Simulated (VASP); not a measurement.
# Ti2SiC2O2 (an interface model) in VASP: single point with PBE

Aim: the single point of Ti2SiC2O2 (an interface model) with PBE.

All numbers are computed with VASP 6.6.1; they aren't measurements. Logs are shortened: lines on timing, memory, paths and dates and some standing lists are left out, and cuts for length are marked.

## Step 1: The cell of the first run

The cell holds layers of an interface, 7 atoms: a = 3.046 Å, b = 3.046 Å, c = 22.600 Å, α = 90.00°, β = 90.00°, γ = 120.00°.

## Step 2: Single point, PBE

File INCAR:

```
PREC = Accurate
ENCUT = 520
EDIFF = 1E-6
ISMEAR = 0
SIGMA = 0.04
LREAL = F
LASPH = T
NELM = 120
ALGO = Normal
ISIF = 2
LWAVE = F
LCHARG = T
LDIPOL = T
IDIPOL = 3
DIPOL = 0.5 0.5 0.503
GGA = PE
LELF = T
LVHAR = T
LVACPOTAV = T
NBANDS = 33
GGA_COMPAT = F
NELMDL = -8
```

File KPOINTS:

```
regular mesh
0
Gamma
  12 12 1
```

File POSCAR:

```
Ti2SiC2O2
1.0
    3.0455690678      0.0000000000      0.0000000000
   -1.5227845339      2.6375401817      0.0000000000
    0.0000000000      0.0000000000     22.6000000000
Si C O Ti
1 2 2 2
Direct
    0.3333333333      0.6666666667      0.3338206857
    0.6666666667      0.3333333333      0.3335455580
    0.6666666667      0.3333333333      0.5700554105
    0.0000000000      0.0000000000      0.4733219434
    0.3333333333      0.6666666667      0.6666933508
    0.3333333333      0.6666666667      0.5126167824
    0.0000000000      0.0000000000      0.6276453844
```

Potentials or basis: VASP PAW PBE potentials, release 64 (Si, C, O, Ti_sv).

Run with:

```sh
$ cat potpaw_PBE.64/Si/POTCAR potpaw_PBE.64/C/POTCAR potpaw_PBE.64/O/POTCAR potpaw_PBE.64/Ti_sv/POTCAR > POTCAR
$ mpirun -np 1 vasp_std > vasp.out
```

OUTCAR:

```text
PREC = Accurate
   ENCUT = 520
   EDIFF = 1E-6
   ISMEAR = 0
   LREAL = F
   LASPH = T
   NELM = 120
   ISIF = 2
   GGA = PE
   NELMDL = -8

 ion  position               nearest neighbor table
   1  0.333  0.667  0.334-   2 1.76   2 1.76   2 1.76
   2  0.667  0.333  0.334-   1 1.76   1 1.76   1 1.76
   3  0.667  0.333  0.570-   6 2.19   6 2.19   6 2.19   7 2.19   7 2.19   7 2.19
   4  0.000  0.000  0.473-   6 1.97   6 1.97   6 1.97
   5  0.333  0.667  0.667-   7 1.97   7 1.97   7 1.97
   6  0.333  0.667  0.513-   4 1.97   4 1.97   4 1.97   3 2.19   3 2.19   3 2.19
   7  0.000  0.000  0.628-   5 1.97   5 1.97   5 1.97   3 2.19   3 2.19   3 2.19

  LATTYP: Found a hexagonal cell.
 ALAT       =     3.0455690678
 C/A-ratio  =     7.4206164749

  Lattice vectors:

 A1 = (   3.0455690678,   0.0000000000,   0.0000000000)
 A2 = (  -1.5227845339,   2.6375401817,   0.0000000000)
 A3 = (   0.0000000000,   0.0000000000,  22.6000000000)

Analysis of symmetry for initial positions (statically):
=====================================================================
 Subroutine PRICEL returns:
 Original cell was already a primitive cell.

 Routine SETGRP: Setting up the symmetry group for a
 hexagonal supercell.

 Subroutine GETGRP returns: Found  6 space group operations
 (whereof  6 operations were pure point group operations)
 out of a pool of 24 trial point group operations.

The static configuration has the point symmetry C_3v.

Analysis of symmetry for dynamics (positions and initial velocities):
=====================================================================
 Subroutine PRICEL returns:
 Original cell was already a primitive cell.

 Routine SETGRP: Setting up the symmetry group for a
 hexagonal supercell.

 Subroutine GETGRP returns: Found  6 space group operations
 (whereof  6 operations were pure point group operations)
 out of a pool of 24 trial point group operations.

The dynamic configuration has the point symmetry C_3v.

 Subroutine INISYM returns: Found  6 space group operations
 (whereof  6 operations are pure point group operations),
 and found     1 'primitive' translations

----------------------------------------------------------------------------------------

                                     Primitive cell

[... 100 lines left out ...]
   ISIF   =      2    stress and relaxation
   ISYM   =      2    0-nonsym 1-usesym 2-fastsym
   POTIM  = 0.5000    time-step for ionic-motion
   TEBEG  =    0.0;   TEEND  =   0.0 temperature during run
   PSTRESS=    0.0 pullay stress
   NELECT =      48.0000    total number of electrons
   NUPDOWN=      -1.0000    fix difference up-down
   EMIN   =  10.00;   EMAX   =-10.00  energy-range for DOS
   EFERMI =   0.00;   METHOD = LEGACY
   ISMEAR =     0;   SIGMA  =   0.04  broadening in eV -4-tet -1-fermi 0-gaus
   EFERMI_NEDOS =   21; number of points for ismear=-14 and -15
   IALGO  =     38    algorithm
   IMIX   =      4    mixing-type and parameters
     AMIX     =   0.40;   BMIX     =  1.00
     AMIX_MAG =   1.60;   BMIX_MAG =  1.00
  volume/ion in A,a.u.               =      25.93       175.01
  Fermi-wavevector in a.u.,A,eV,Ry     =   1.050743  1.985617 15.021665  1.104061
  Thomas-Fermi vector in A             =   2.185759
   LORBIT       =      0    0 simple, 1 ext, 2 COOP (PROOUT), +10 PAW based schemes
   GGA     = PE    functional components
   LHFCALC =     F    Hartree Fock is set to
   AEXX    =    0.0000 exact exchange contribution
   IVDW    =     0    specifies the selected vdW correction
   LEPSILON=     F    determine dielectric tensor
   LRPA    =     F    only Hartree local field effects (RPA)
 non-spin polarized calculation
 Gauss-broadening in eV      SIGMA  =   0.04
  energy-cutoff  :      520.00
  volume of cell :      181.54
 maximum number of plane-waves:      4925
 NGX is ok and might be reduce to    24
   NGX = 11   NGY = 11   NGZ = 85

 dipolmoment           0.000000      0.000000     -0.016826 electrons x Angstroem

 number of electron      47.9999996 magnetization

 dipolmoment           0.000000      0.000000      0.013499 electrons x Angstroem

 Free energy of the ion-electron system (eV)
  ---------------------------------------------------
  ext. energy  EPLUGINS =         0.00000000
  ---------------------------------------------------
  free energy    TOTEN  =       -59.02547766 eV

  energy without entropy =      -59.02492315  energy(sigma->0) =      -59.02520040

 E-fermi :   0.1256     XC(G=0):  -5.4074

 val. band max:        0.1034281028   @ k =   0.3333   0.3333   0.0000
 cond. band min:       0.1606713424   @ k =   0.5000   0.0000   0.0000
 fundamental gap:      0.0572432396
 Fermi energy:         0.1256158346

 k-point     1 :       0.0000    0.0000    0.0000
  band No.  band energies     occupation
      1     -57.9868      2.00000
      2     -57.9602      2.00000
      3     -34.3349      2.00000
      4     -34.1442      2.00000
      5     -34.0353      2.00000
      6     -34.0353      2.00000
[... 673 lines left out ...]
     32       3.8045      0.00000
     33       3.8101      0.00000

------------------------ aborting loop because EDIFF is reached ----------------------------------------

  FORCE on cell =-STRESS in cart. coord.  units (eV):
  Direction    XX          YY          ZZ          XY          YZ          ZX
  --------------------------------------------------------------------------------------
  -------------------------------------------------------------------------------------
  Total        1.7973565      1.7973565      1.3025343      0.0000000     -0.0000000      0.0000000
  in kB       15.8623973     15.8623973     11.4953917      0.0000000     -0.0000000      0.0000000
  external PRESSURE =      14.4067288 kB  Pullay stress =       0.0000000 kB

 VOLUME and BASIS-vectors are now :
 -----------------------------------------------------------------------------
  energy-cutoff  :      520.00
  volume of cell :      181.54
      direct lattice vectors                 reciprocal lattice vectors
     3.045569068  0.000000000  0.000000000     0.328345862  0.189570572  0.000000000
    -1.522784534  2.637540182  0.000000000     0.000000000  0.379141143  0.000000000
     0.000000000  0.000000000 22.600000000     0.000000000  0.000000000  0.044247788

 POSITION                                       TOTAL-FORCE (eV/Angst)
 -----------------------------------------------------------------------------------
     -0.00000      1.75836      7.54435        -0.000000     -0.000000     -0.063926
      1.52278      0.87918      7.53813        -0.000000     -0.000000     -0.054950
      1.52278      0.87918     12.88325         0.000000     -0.000000     -0.001051
      0.00000      0.00000     10.69708        -0.000000     -0.000000     -0.273782
     -0.00000      1.75836     15.06727        -0.000000      0.000000      0.316196
     -0.00000      1.75836     11.58514         0.000000     -0.000000      0.253133
      0.00000      0.00000     14.18479         0.000000      0.000000     -0.175619
 -----------------------------------------------------------------------------------
    total drift:                                0.000001     -0.000000      0.000073

  FREE ENERGIE OF THE ION-ELECTRON SYSTEM (eV)
  ---------------------------------------------------
  free  energy   TOTEN  =       -59.0254776559 eV

  energy  without entropy=      -59.0249231522  energy(sigma->0) =      -59.02520040

 vacuum level on the upper side and lower side of the slab         5.455         5.151
```

stdout:

```text
POSCAR found type information on POSCAR SiC O Ti
 POSCAR found :  4 types and       7 ions
 scaLAPACK will be used
 LDA part: xc-table for (Slater+PW92), standard interpolation
 POSCAR, INCAR and KPOINTS ok, starting setup
 FFT: planning ... GRIDC
 FFT: planning ... GRID_SOFT
 FFT: planning ... GRID
 WAVECAR not read
 entering main loop
 -----------------------------------------------------------------------------
|                                                                             |
|           W    W    AA    RRRRR   N    N  II  N    N   GGGG   !!!           |
|           W    W   A  A   R    R  NN   N  II  NN   N  G    G  !!!           |
|           W    W  A    A  R    R  N N  N  II  N N  N  G       !!!           |
|           W WW W  AAAAAA  RRRRR   N  N N  II  N  N N  G  GGG   !            |
|           WW  WW  A    A  R   R   N   NN  II  N   NN  G    G                |
|           W    W  A    A  R    R  N    N  II  N    N   GGGG   !!!           |
|                                                                             |
|     Did not find any points to average over, which means that no vacuum     |
|     field-free region was found. Please increase the size of  your cell     |
|     in the dimension of the dipole correction to obtain accurate            |
|     workfunction values.                                                    |
|                                                                             |
 -----------------------------------------------------------------------------
```

It took 3.8 min on 1 thread of Intel Xeon Platinum 8259CL at 2.50GHz (Skylake/Cascade Lake), shared host; peak memory 0.36 GiB.

What came out:

| Quantity | Value |
| --- | --- |
| Free energy | -59.0255 eV |
| Largest force | 0.316 eV/Å |
| Band gap on the k mesh | 0.06 eV (least direct gap 0.62 eV) |

Forces in eV/Å, atoms in the order of the input:
```
Si   0.000  0.000 -0.064
C    0.000  0.000 -0.055
C    0.000  0.000 -0.001
O    0.000  0.000 -0.274
O    0.000  0.000  0.316
Ti   0.000  0.000  0.253
Ti   0.000  0.000 -0.176
```

Levels at points of the mesh, in eV from the valence-band top:
```
           k point  band 21  band 22  band 23  band 24  band 25  band 26  band 27  band 28
(0.00, 0.00, 0.00)    -1.26    -1.26    -0.36    -0.36     0.26     0.26     1.09     1.09
(0.50, 0.00, 0.00)    -2.81    -2.18    -1.93    -0.73     0.06     1.25     1.75     1.75
```
